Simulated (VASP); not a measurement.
A run of VASP 6.6.1 is set up as follows.

File INCAR:

```
PREC     = Accurate       # precision mode
ENCUT    = 520            # plane-wave cutoff, eV
EDIFF    = 1E-6           # SCF threshold, eV
ISMEAR   = 0              # smearing method
SIGMA    = 0.03           # smearing width, eV
LREAL    = False          # projectors in reciprocal space
LASPH    = True           # aspherical terms in the spheres
NELM     = 120            # most SCF steps
ALGO     = Normal         # electronic algorithm
ISIF     = 2              # what is computed and relaxed
LWAVE    = False          # write WAVECAR
LCHARG   = False          # write CHGCAR
GGA      = PE             # functional
NBANDS   = 46             # bands
GGA_COMPAT= False
```

KPOINTS

```
Automatic mesh
0
Gamma
  15 15 2
```

The input POSCAR:

```
AlN
1.0
    3.1130547497      0.0000000290      0.0000000000
   -1.5565274000      2.6959844821      0.0000000000
    0.0000000000      0.0000000000     20.2870555463
Al N
8 8
Direct
    0.0000000000      0.0000000000      0.0002135261
    0.3333333333      0.6666666667      0.1244785240
    0.6666666667      0.3333333333      0.2497526299
    0.0000000000      0.0000000000      0.3749840821
    0.3333333333      0.6666666667      0.5002135261
    0.0000000000      0.0000000000      0.6244785240
    0.6666666667      0.3333333333      0.7497526299
    0.3333333333      0.6666666667      0.8749840821
    0.0000000000      0.0000000000      0.0938724615
    0.3333333333      0.6666666667      0.2186529658
    0.6666666667      0.3333333333      0.3439136486
    0.0000000000      0.0000000000      0.4691318839
    0.3333333333      0.6666666667      0.5938724615
    0.0000000000      0.0000000000      0.7186529658
    0.6666666667      0.3333333333      0.8439136486
    0.3333333333      0.6666666667      0.9691318839
```

Potentials or basis: VASP PAW PBE potentials, release 64 (Al, N).

The run is started by

```sh
$ cat potpaw_PBE.64/Al/POTCAR potpaw_PBE.64/N/POTCAR > POTCAR
$ mpirun -np 1 vasp_std > vasp.out
```

Question: Predict the pressure.

Answer: 0.2 GPa.

Question: Predict the band gap on the k mesh.

Answer: 3.68 eV (least direct gap 4.02 eV).

Forces on the atoms (eV/Å):
```
Al   0.000  0.000 -0.002
Al   0.000  0.000  0.000
Al   0.000  0.000  0.001
Al   0.000  0.000  0.002
Al   0.000  0.000 -0.002
Al   0.000  0.000  0.000
Al   0.000  0.000  0.001
Al   0.000  0.000  0.002
N    0.000  0.000  0.002
N    0.000  0.000 -0.001
N    0.000  0.000 -0.002
N    0.000  0.000  0.000
N    0.000  0.000  0.002
N    0.000  0.000 -0.001
N    0.000  0.000 -0.002
N    0.000  0.000  0.000
```

Timing: the PBE single point behind this (16 atoms in its input) took 9.1 min on one MPI rank of virtual AMD Turin. The host was shared with other jobs.
